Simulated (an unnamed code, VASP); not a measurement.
**Two plane-wave programs on SrVO3**

INCAR

```
SYSTEM = SrVO3
PREC     = Accurate       ! precision mode
ENCUT    = 520            ! plane-wave cutoff, eV
EDIFF    = 1E-6           ! SCF threshold, eV
ISMEAR   = 0              ! smearing method
SIGMA    = 0.1            ! smearing width, eV
LREAL    = .False.        ! projectors in reciprocal space
LASPH    = .True.         ! aspherical terms in the spheres
NELM     = 150            ! most SCF steps
ALGO     = Normal         ! electronic algorithm
ISIF     = 2              ! what is computed and relaxed
LWAVE    = .False.        ! write WAVECAR
LCHARG   = .True.         ! write CHGCAR
ISPIN    = 2              ! spin polarisation
MAGMOM   = 0 0.22 0 0 0   ! initial moments
LORBIT   = 11             ! projections on sites
LMAXMIX  = 4              ! l up to which the mixer works
GGA      = PS             ! functional
LELF     = .True.         ! ELF
LVHAR    = .True.       
NBANDS   = 32             ! bands
```

File KPOINTS:

```
regular mesh
0
Gamma
  10 10 10
  0 0 0
```

File POSCAR:

```
SrVO3
1.0
    3.8850519086      0.0000000000      0.0000000000
    0.0000000000      3.8850519086      0.0000000000
    0.0000000000      0.0000000000      3.8850519086
Sr V O
1 1 3
Direct
    0.5000000000      0.5000000000      0.5000000000
    0.0000000000      0.0000000000      0.0000000000
    0.5000000000      0.0000000000      0.0000000000
    0.0000000000      0.5000000000      0.0000000000
    0.0000000000      0.0000000000      0.5000000000
```

Input for the unnamed code:

```yaml
crystal:
  lattice:
    - [3.8850519147, 0.0, 0.0]
    - [0.0, 3.8850519147, 0.0]
    - [0.0, 0.0, 3.8850519147]
  atoms:
    - { symbol: Sr, position: [0.5, 0.5, 0.5] }
    - { symbol: V, position: [0.0, 0.0, 0.0], spin: 0.22 }
    - { symbol: O, position: [0.5, 0.0, 0.0] }
    - { symbol: O, position: [0.0, 0.5, 0.0] }
    - { symbol: O, position: [0.0, 0.0, 0.5] }
basis:
  ecutwfc: 420
kpoints:
  mp_grid: { grid: [10, 10, 10] }
hamiltonian:
  xc: pbesol
scf:
  occupations: { method: gaussian, width: 0.1 }
output:
  forces: true
  stress: true
  eigenvalues: true
  populations: true
magnetization:
  spin_polarized: true
```

Alike in both runs: task single point; functional PBEsol; k mesh 10 × 10 × 10; occupations gaussian, width 0.1 eV; collinear spin.

|  | VASP | unnamed code |
| --- | --- | --- |
| version | VASP 6.6.1 | unnamed code |
| potentials or method | VASP PAW PBE potentials, release 64 (Sr_sv, V_sv, O) | scalar-relativistic, plane waves, PAW |
| plane-wave cutoff (eV) | 520 | 420 |
| valence electrons in the cell | 41 | 41 |

|  | VASP | unnamed code | unnamed code less VASP |
| --- | --- | --- | --- |
| gap on the k mesh at the Fermi level (eV) | none | none | - |
| pressure (GPa) | -9.4 | -10.2 | -0.76 |
| net moment per atom (μB) | 0.06 | 0.06 | 0.000 |
| size of the moment on the site where the two differ most (μB) | 0.30 | 0.24 | -0.056 |

VASP's potentials were made for PBE, not for PBEsol. Site moments also hang on the region over which each program counts them. A gap of «none» marks a metal or a gap that the smearing closes. With one functional, cell and mesh, what is left measures potentials, basis and numerics.

Run times:

- unnamed code: 4.2 s of wall time on 2 threads of an Intel Xeon 6975P-C (Granite Rapids), started by `dft run input.yaml --threads 2 --pin off --max-ram 5120MiB --backend cpu --events-out ev --progress --plain --runs-dir out`.

Each run was timed once on a shared host, so it is rough. A time includes anything else that the run computed. The unnamed code was a development build. These times show the scale of the cost.
